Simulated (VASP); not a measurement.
# MgI2 (P-3m1) in VASP: notebook, part 2 of 2

VASP 6.6.1.

## (4) Single point, LDA

Contents of INCAR:

```
SYSTEM = MgI2
PREC = Accurate
ENCUT = 600
EDIFF = 1E-6
ISMEAR = 0
SIGMA = 0.01
LREAL = .False.
LASPH = .True.
NELM = 120
ALGO = Normal
ISIF = 2
LWAVE = .False.
LCHARG = .True.
LELF = .True.
LVHAR = .True.
NBANDS = 15
GGA_COMPAT = .False.
```

Contents of KPOINTS:

```
Automatic mesh
0
Gamma
  6 6 2
  0 0 0
```

Contents of POSCAR:

```
MgI2
1.0
    4.1566377955      0.0000000000      0.0000000000
   -2.0783188977      3.5997539252      0.0000000000
    0.0000000000      0.0000000000      6.8756120274
Mg I
1 2
Direct
    0.0000000000      0.0000000000      0.0000000000
    0.3333333333      0.6666666667      0.2425739793
    0.6666666667      0.3333333333      0.7574260207
```

Potentials or basis: VASP PAW LDA potentials, release 64 (Mg, I).

Command:

```sh
cat potpaw_LDA.64/Mg/POTCAR potpaw_LDA.64/I/POTCAR > POTCAR
mpirun -np 1 vasp_std > vasp.out
```

OUTCAR:

```text
SYSTEM = MgI2
   PREC = Accurate
   ENCUT = 600
   EDIFF = 1E-6
   ISMEAR = 0
   LREAL = .False.
   LASPH = .True.
   NELM = 120
   ISIF = 2

 ion  position               nearest neighbor table
   1  0.000  0.000  0.000-   2 2.92   3 2.92   2 2.92   3 2.92   3 2.92   2 2.92
   2  0.333  0.667  0.243-   1 2.92   1 2.92   1 2.92
   3  0.667  0.333  0.757-   1 2.92   1 2.92   1 2.92

  LATTYP: Found a hexagonal cell.
 ALAT       =     4.1566377955
 C/A-ratio  =     1.6541282560

  Lattice vectors:
[... 431 lines left out ...]

  FORCE on cell =-STRESS in cart. coord.  units (eV):
  Direction    XX          YY          ZZ          XY          YZ          ZX
  --------------------------------------------------------------------------------------
  -------------------------------------------------------------------------------------
  Total       -1.0938297     -1.0938297     -0.9240770     -0.0000000     -0.0000000     -0.0000000
  in kB      -17.0346780    -17.0346780    -14.3910468     -0.0000000     -0.0000000     -0.0000000
  external PRESSURE =     -16.1534676 kB  Pullay stress =       0.0000000 kB

 VOLUME and BASIS-vectors are now :
 -----------------------------------------------------------------------------
  energy-cutoff  :      600.00
  volume of cell :      102.88
      direct lattice vectors                 reciprocal lattice vectors
     4.156637796  0.000000000  0.000000000     0.240579057  0.138898383  0.000000000
    -2.078318898  3.599753925  0.000000000     0.000000000  0.277796766  0.000000000
     0.000000000  0.000000000  6.875612027     0.000000000  0.000000000  0.145441598

 POSITION                                       TOTAL-FORCE (eV/Angst)
 -----------------------------------------------------------------------------------
      0.00000      0.00000      0.00000        -0.000000      0.000000      0.000000
     -0.00000      2.39984      1.66784        -0.000000     -0.000000     -0.163727
      2.07832      1.19992      5.20777         0.000000      0.000000      0.163727
 -----------------------------------------------------------------------------------
    total drift:                                0.000000     -0.000000     -0.000000

  FREE ENERGIE OF THE ION-ELECTRON SYSTEM (eV)
  ---------------------------------------------------
  free  energy   TOTEN  =        -9.0651700325 eV

  energy  without entropy=       -9.0651700325  energy(sigma->0) =       -9.06517003
```

OSZICAR:

```text
N       E                     dE             d eps       ncg     rms          rms(c)
DAV:   1     0.769508482617E+02    0.76951E+02   -0.62489E+03   420   0.942E+02
DAV:   2    -0.270734500236E+01   -0.79658E+02   -0.72571E+02   601   0.133E+02
DAV:   3    -0.912424761879E+01   -0.64169E+01   -0.63859E+01   525   0.440E+01
DAV:   4    -0.924397828019E+01   -0.11973E+00   -0.11972E+00   595   0.709E+00
DAV:   5    -0.924624667648E+01   -0.22684E-02   -0.22684E-02   560   0.965E-01    0.405E+00
DAV:   6    -0.910445394797E+01    0.14179E+00   -0.10325E-01   490   0.164E+00    0.270E+00
DAV:   7    -0.906815715489E+01    0.36297E-01   -0.97637E-02   504   0.152E+00    0.602E-01
DAV:   8    -0.906525750249E+01    0.28997E-02   -0.83117E-03   476   0.499E-01    0.256E-01
DAV:   9    -0.906519349603E+01    0.64006E-04   -0.92288E-04   567   0.162E-01    0.122E-01
DAV:  10    -0.906517076899E+01    0.22727E-04   -0.54561E-05   490   0.460E-02    0.383E-02
DAV:  11    -0.906517003249E+01    0.73649E-06   -0.44937E-06   560   0.125E-02
   1 F= -.90651700E+01 E0= -.90651700E+01  d E =-.133616E-16
```

stdout:

```text
POSCAR found type information on POSCAR MgI
 POSCAR found :  2 types and       3 ions
 scaLAPACK will be used
 LDA part: xc-table for (Slater(with rela. corr.)+CA(PZ))
 , standard interpolation
 POSCAR, INCAR and KPOINTS ok, starting setup
 FFT: planning ... GRIDC
 FFT: planning ... GRID_SOFT
 FFT: planning ... GRID
 WAVECAR not read
 entering main loop
```

It took 27 s on 1 thread of Intel Xeon 8481C, shared host; peak memory 0.21 GiB.

Results:

* Free energy: -9.0652 eV
* Pressure: -1.6 GPa
* Largest force: 0.164 eV/Å
* Band gap on the k mesh: 3.36 eV (least direct gap 3.42 eV)

Forces on the atoms (eV/Å):
```
Mg   0.000  0.000  0.000
I    0.000  0.000 -0.164
I    0.000  0.000  0.164
```

Caveat: the k points lie up to 0.46 Å⁻¹ apart; spin-orbit coupling is left out, which moves the levels of the heavy elements. As with any semilocal functional, this LDA gap is likely too small.

## (5) The runs side by side

```tsv
level	potentials or basis	k mesh	smearing	gap on the mesh (eV)	pressure (GPa)
PBE	VASP PAW PBE potentials, release 64 (Mg, I)	6 × 6 × 4	tetrahedron	3.51	1.1
PBE	VASP PAW PBE potentials, release 64 (Mg, I)	6 × 6 × 4	methfessel-paxton 0.2 eV	3.51	1.1
LDA	VASP PAW LDA potentials, release 64 (Mg, I)	6 × 6 × 2	gaussian 0.01 eV	3.36	-1.6
```

Alike in all rows: task single point; no spin polarisation; cell as given; cutoff (eV) 600.

Caveats: some runs use coarse meshes; spin-orbit coupling is left out, which moves the levels of the heavy elements; this functional lacks dispersion, which binds layers or chains, so the pressure and a relaxed spacing across them are unreliable (at least some runs).

Absolute energies hang on the potentials; compare differences alone.
